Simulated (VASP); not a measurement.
# CoSi2 in VASP: single point with PBE

Aim: the single point of CoSi2 with PBE.

All numbers are computed with VASP 6.6.1; they aren't measurements. Logs are shortened: lines on timing, memory, paths and dates and some standing lists are left out, and cuts for length are marked.

## Step 1: The cell of the first run

The cell holds a slab with vacuum, 3 atoms: a = 3.840 Å, b = 3.840 Å, c = 14.544 Å, α = 90.00°, β = 90.00°, γ = 120.00°.

## Step 2: Single point, PBE

INCAR reads:

```
SYSTEM = CoSi2
PREC = Accurate ; ENCUT = 520
EDIFF = 1E-6 ; ISMEAR = 1
SIGMA = 0.1 ; LREAL = .FALSE.
LASPH = .TRUE. ; NELM = 120
ALGO = Normal ; ISIF = 2
LWAVE = .FALSE. ; LCHARG = .TRUE.
GGA = PE ; LELF = .TRUE.
LVHAR = .TRUE. ; NBANDS = 16
GGA_COMPAT = .FALSE. ; NELMDL = -8
```

KPOINTS reads:

```
Automatic mesh
0
G
  18 18 1
  0 0 0
```

POSCAR reads:

```
CoSi2
1.0
    3.8402969286      0.0000000000      0.0000000000
   -1.9201484643      3.3257946983      0.0000000000
    0.0000000000      0.0000000000     14.5440000000
Si Co
2 1
Direct
    0.6666666667      0.3333333333      0.4611420423
    0.3333333333      0.6666666667      0.5388579577
    0.0000000000      0.0000000000      0.5000000000
```

Potentials or basis: VASP PAW PBE potentials, release 64 (Si, Co).

Started as:

```
cat potpaw_PBE.64/Si/POTCAR potpaw_PBE.64/Co/POTCAR > POTCAR
mpirun -np 1 vasp_std > vasp.out
```

OUTCAR:

```text
SYSTEM = CoSi2
   PREC = Accurate
   ENCUT = 520
   EDIFF = 1E-6
   ISMEAR = 1
   LREAL = .FALSE.
   LASPH = .TRUE.
   NELM = 120
   ISIF = 2
   GGA = PE
   NELMDL = -8

 ion  position               nearest neighbor table
   1  0.667  0.333  0.461-   3 2.29   3 2.29   3 2.29   2 2.49   2 2.49   2 2.49
   2  0.333  0.667  0.539-   3 2.29   3 2.29   3 2.29   1 2.49   1 2.49   1 2.49
   3  0.000  0.000  0.500-   1 2.29   2 2.29   1 2.29   2 2.29   1 2.29   2 2.29

  LATTYP: Found a hexagonal cell.
 ALAT       =     3.8402969286
 C/A-ratio  =     3.7872071536

  Lattice vectors:

 A1 = (   3.8402969286,   0.0000000000,   0.0000000000)
 A2 = (  -1.9201484643,   3.3257946983,   0.0000000000)
 A3 = (   0.0000000000,   0.0000000000,  14.5440000000)

Analysis of symmetry for initial positions (statically):
=====================================================================
 Subroutine PRICEL returns:
 Original cell was already a primitive cell.

 Routine SETGRP: Setting up the symmetry group for a
 hexagonal supercell.

 Subroutine GETGRP returns: Found 12 space group operations
 (whereof 12 operations were pure point group operations)
 out of a pool of 24 trial point group operations.

The static configuration has the point symmetry D_3d.

Analysis of symmetry for dynamics (positions and initial velocities):
=====================================================================
 Subroutine PRICEL returns:
 Original cell was already a primitive cell.

 Routine SETGRP: Setting up the symmetry group for a
 hexagonal supercell.

 Subroutine GETGRP returns: Found 12 space group operations
 (whereof 12 operations were pure point group operations)
 out of a pool of 24 trial point group operations.

The dynamic configuration has the point symmetry D_3d.

 Subroutine INISYM returns: Found 12 space group operations
 (whereof 12 operations are pure point group operations),
 and found     1 'primitive' translations

----------------------------------------------------------------------------------------

                                     Primitive cell

  volume of cell :     185.7565

  direct lattice vectors                    reciprocal lattice vectors
     3.840296929  0.000000000  0.000000000     0.260396531  0.150340008  0.000000000
    -1.920148464  3.325794698  0.000000000     0.000000000  0.300680015  0.000000000
     0.000000000  0.000000000 14.544000000     0.000000000  0.000000000  0.068756876

  length of vectors
     3.840296929  3.840296929 14.544000000     0.300680015  0.300680015  0.068756876

  position of ions in fractional coordinates (direct lattice)
     0.666666667  0.333333333  0.461142042
     0.333333333  0.666666667  0.538857958
     0.000000000  0.000000000  0.500000000

  ion indices of the primitive-cell ions
   primitive index   ion index
                 1           1
                 2           2
                 3           3

----------------------------------------------------------------------------------------

 KPOINTS: Automatic mesh

Automatic generation of k-mesh.
 Grid dimensions read from file:
 generate k-points for:   18   18    1

 Generating k-lattice:

  Cartesian coordinates                     Fractional coordinates (reciprocal lattice)
     0.014466474  0.008352223  0.000000000     0.055555556  0.000000000  0.000000000
     0.000000000  0.016704445  0.000000000     0.000000000  0.055555556  0.000000000
     0.000000000  0.000000000  0.068756876     0.000000000  0.000000000  1.000000000

  Length of vectors
     0.016704445  0.016704445  0.068756876

  Shift w.r.t. Gamma in fractional coordinates (k-lattice)
     0.000000000  0.000000000  0.000000000

 Subroutine IBZKPT returns following result:
 ===========================================

 Found     37 irreducible k-points:

 Following reciprocal coordinates:
            Coordinates               Weight
  0.000000  0.000000  0.000000      1.000000
  0.055556  0.000000  0.000000      6.000000
  0.111111  0.000000  0.000000      6.000000
  0.166667  0.000000  0.000000      6.000000
  0.222222  0.000000  0.000000      6.000000
  0.277778  0.000000  0.000000      6.000000
[... 16 lines left out ...]
  0.333333  0.111111  0.000000     12.000000
  0.388889  0.111111  0.000000     12.000000
 [... further k-points ...]
   k-points           NKPTS =     37   k-points in BZ     NKDIM =     37   number of bands    NBANDS=     16
   number of dos      NEDOS =    301   number of ions     NIONS =      3
   total plane-waves  NPLWV =  97200
   dimension x,y,z NGX =    30 NGY =   30 NGZ =  108
   dimension x,y,z NGXF=    60 NGYF=   60 NGZF=  216
   ions per type =               2   1
   NGX,Y,Z   is equivalent  to a cutoff of  12.99, 12.99, 12.34 a.u.
   NGXF,Y,Z  is equivalent  to a cutoff of  25.97, 25.97, 24.69 a.u.
 SYSTEM =  CoSi2
   PREC   = accura    normal or accurate (medium, high low for compatibility)
   ISTART =      0    job   : 0-new  1-cont  2-samecut
   ICHARG =      2    charge: 1-file 2-atom 10-const
   ISPIN  =      1    spin polarized calculation?
   LNONCOLLINEAR =      F non collinear calculations
   LSORBIT =      F    spin-orbit coupling
   LASPH  =      T    aspherical Exc in radial PAW
   ENCUT  =  520.0 eV  38.22 Ry    6.18 a.u.   7.14  7.14 27.04*2*pi/ulx,y,z
   NELM   =    120;   NELMIN=  2; NELMDL= -8     # of ELM steps
   EDIFF  = 0.1E-05   stopping-criterion for ELM
   LREAL  =      F    real-space projection
   EDIFFG = 0.1E-04   stopping-criterion for IOM
   NSW    =      0    number of steps for IOM
   IBRION =     -1    ionic relax: 0-MD 1-quasi-New 2-CG
   NFREE  =      0    steps in history (QN), initial steepest desc. (CG)
   ISIF   =      2    stress and relaxation
   ISYM   =      2    0-nonsym 1-usesym 2-fastsym
   POTIM  = 0.5000    time-step for ionic-motion
   TEBEG  =    0.0;   TEEND  =   0.0 temperature during run
   PSTRESS=    0.0 pullay stress
   NELECT =      17.0000    total number of electrons
   NUPDOWN=      -1.0000    fix difference up-down
   EMIN   =  10.00;   EMAX   =-10.00  energy-range for DOS
   EFERMI =   0.00;   METHOD = LEGACY
   ISMEAR =     1;   SIGMA  =   0.10  broadening in eV -4-tet -1-fermi 0-gaus
   EFERMI_NEDOS =   21; number of points for ismear=-14 and -15
   IALGO  =     38    algorithm
   IMIX   =      4    mixing-type and parameters
     AMIX     =   0.40;   BMIX     =  1.00
     AMIX_MAG =   1.60;   BMIX_MAG =  1.00
  volume/ion in A,a.u.               =      61.92       417.85
  Fermi-wavevector in a.u.,A,eV,Ry     =   0.737751  1.394147  7.405331  0.544276
  Thomas-Fermi vector in A             =   1.831508
   LORBIT       =      0    0 simple, 1 ext, 2 COOP (PROOUT), +10 PAW based schemes
   GGA     = PE    functional components
   LHFCALC =     F    Hartree Fock is set to
   AEXX    =    0.0000 exact exchange contribution
   IVDW    =     0    specifies the selected vdW correction
   LEPSILON=     F    determine dielectric tensor
   LRPA    =     F    only Hartree local field effects (RPA)
 non-spin polarized calculation
 Methfessel and Paxton  Order N= 1 SIGMA  =   0.10
  energy-cutoff  :      520.00
  volume of cell :      185.76
 maximum number of plane-waves:      5049
 NGX is ok and might be reduce to    30
   NGX = 15   NGY = 15   NGZ = 55

 number of electron      16.9999997 magnetization

 Free energy of the ion-electron system (eV)
  ---------------------------------------------------
  ext. energy  EPLUGINS =         0.00000000
  ---------------------------------------------------
  free energy    TOTEN  =       -17.15330287 eV

  energy without entropy =      -17.15287257  energy(sigma->0) =      -17.15315943

 E-fermi :  -1.8096     XC(G=0):  -3.6304

 val. band max:       -1.8382907859   @ k =   0.1667   0.1111   0.0000
 cond. band min:      -1.7676241319   @ k =   0.1667   0.0000   0.0000
 fundamental gap:      0.0706666540
 Fermi energy:        -1.8095650077

 k-point     1 :       0.0000    0.0000    0.0000
  band No.  band energies     occupation
      1     -13.1811      2.00000
      2      -6.2277      2.00000
      3      -5.6324      2.00000
      4      -5.6324      2.00000
      5      -3.2461      2.00000
      6      -2.8960      2.00000
[... 8 lines left out ...]
     15       2.9494      0.00000
     16       4.7299      0.00000

 k-point     2 :       0.0556    0.0000    0.0000
  band No.  band energies     occupation
      1     -13.1407      2.00000
      2      -6.2806      2.00000
      3      -5.6266      2.00000
      4      -5.6118      2.00000
      5      -3.2321      2.00000
      6      -2.9037      2.00000
[... 8 lines left out ...]
     15       2.9782      0.00000
     16       4.6855      0.00000

 k-point     3 :       0.1111    0.0000    0.0000
  band No.  band energies     occupation
      1     -13.0198      2.00000
      2      -6.4503      2.00000
      3      -5.5948      2.00000
      4      -5.5501      2.00000
      5      -3.1946      2.00000
      6      -2.9261      2.00000
[... 8 lines left out ...]
     15       3.0814      0.00000
     16       4.5459      0.00000

 k-point     4 :       0.1667    0.0000    0.0000
  band No.  band energies     occupation
      1     -12.8200      2.00000
      2      -6.7432      2.00000
      3      -5.5232      2.00000
      4      -5.4476      2.00000
      5      -3.1517      2.00000
      6      -2.9615      2.00000
[... 8 lines left out ...]
     15       3.4970      0.00000
     16       4.4352      0.00000

 k-point     5 :       0.2222    0.0000    0.0000
  band No.  band energies     occupation
      1     -12.5438      2.00000
      2      -7.1458      2.00000
      3      -5.4209      2.00000
      4      -5.3053      2.00000
      5      -3.1614      2.00000
      6      -3.0086      2.00000
[... 8 lines left out ...]
     15       3.8197      0.00000
     16       4.7824      0.00000

 k-point     6 :       0.2778    0.0000    0.0000
  band No.  band energies     occupation
      1     -12.1952      2.00000
      2      -7.6375      2.00000
      3      -5.3101      2.00000
      4      -5.1242      2.00000
      5      -3.3669      2.00000
      6      -3.0695      2.00000
[... 8 lines left out ...]
     15       4.0792      0.00000
     16       4.9926      0.00000
[... 267 lines left out ...]
 k-point    21 :       0.2222    0.1111    0.0000
  band No.  band energies     occupation
      1     -12.0808      2.00000
      2      -7.6999      2.00000
      3      -5.3180      2.00000
      4      -5.1819      2.00000
      5      -3.6517      2.00000
      6      -2.9820      2.00000
[... 8 lines left out ...]
     15       4.0396      0.00000
     16       4.6221      0.00000

 k-point    22 :       0.2778    0.1111    0.0000
  band No.  band energies     occupation
      1     -11.6702      2.00000
      2      -8.2062      2.00000
      3      -5.3372      2.00000
      4      -5.0224      2.00000
      5      -3.9087      2.00000
      6      -3.1165      2.00000
[... 8 lines left out ...]
     15       4.5687      0.00000
     16       5.0807      0.00000

 k-point    23 :       0.3333    0.1111    0.0000
  band No.  band energies     occupation
      1     -11.2081      2.00000
      2      -8.7543      2.00000
      3      -5.4236      2.00000
      4      -4.8716      2.00000
      5      -3.9831      2.00000
      6      -3.2314      2.00000
[... 8 lines left out ...]
     15       4.9575      0.00000
     16       5.4611      0.00000

 k-point    24 :       0.3889    0.1111    0.0000
  band No.  band energies     occupation
      1     -10.7302      2.00000
      2      -9.2930      2.00000
      3      -5.5141      2.00000
      4      -4.7588      2.00000
      5      -3.9289      2.00000
      6      -3.3566      2.00000
[... 8 lines left out ...]
     15       5.5677      0.00000
     16       5.8624      0.00000

 [... further k-points ...]

------------------------ aborting loop because EDIFF is reached ----------------------------------------

  FORCE on cell =-STRESS in cart. coord.  units (eV):
  Direction    XX          YY          ZZ          XY          YZ          ZX
  --------------------------------------------------------------------------------------
  -------------------------------------------------------------------------------------
  Total       -1.1647197     -1.1647197     -0.0308791      0.0000000     -0.0000000     -0.0000000
  in kB      -10.0458780    -10.0458780     -0.2663371      0.0000000     -0.0000000     -0.0000000
  external PRESSURE =      -6.7860310 kB  Pullay stress =       0.0000000 kB

 VOLUME and BASIS-vectors are now :
 -----------------------------------------------------------------------------
  energy-cutoff  :      520.00
  volume of cell :      185.76
      direct lattice vectors                 reciprocal lattice vectors
     3.840296929  0.000000000  0.000000000     0.260396531  0.150340008  0.000000000
    -1.920148464  3.325794698  0.000000000     0.000000000  0.300680015  0.000000000
     0.000000000  0.000000000 14.544000000     0.000000000  0.000000000  0.068756876

 POSITION                                       TOTAL-FORCE (eV/Angst)
 -----------------------------------------------------------------------------------
      1.92015      1.10860      6.70685        -0.000000     -0.000000      0.022781
     -0.00000      2.21720      7.83715         0.000000      0.000000     -0.022781
      0.00000      0.00000      7.27200        -0.000000      0.000000      0.000000
 -----------------------------------------------------------------------------------
    total drift:                                0.000000      0.000000      0.000000

  FREE ENERGIE OF THE ION-ELECTRON SYSTEM (eV)
  ---------------------------------------------------
  free  energy   TOTEN  =       -17.1533028681 eV

  energy  without entropy=      -17.1528725652  energy(sigma->0) =      -17.15315943
```

Wall time 5.7 min (1 thread of Intel Xeon 8259CL, shared host); peak memory 0.34 GiB.

Results:

| Item | Value |
| --- | --- |
| Free energy | -17.1533 eV |
| Largest force | 0.023 eV/Å |
| Band gap on the k mesh | zero (an odd number of electrons rules out a gap without spin polarisation) |

Forces in eV/Å, atoms in the order of the input:
```
Si   0.000  0.000  0.023
Si   0.000  0.000 -0.023
Co   0.000  0.000  0.000
```

Levels at points of the mesh, in eV from the Fermi level:
```csv
k point,band 5,band 6,band 7,band 8,band 9,band 10,band 11,band 12,band 13,band 14
"(0.00, 0.00, 0.00)",-1.44,-1.09,-1.09,1.95,2.02,2.02,2.40,3.30,3.30,4.57
"(0.50, 0.00, 0.00)",-2.15,-2.02,-1.16,-0.78,-0.62,0.90,3.20,3.46,6.22,6.33
```

Caveat: there is no dipole correction, which matters where the two faces differ; an odd number of electrons without spin polarisation forces a metal; a magnetic or distorted state may lie lower. Spin polarisation is off, so any magnetic state and its effect on volume and gap are missing.

The gap in the log of VASP goes by the Fermi energy; the results here count the filled bands.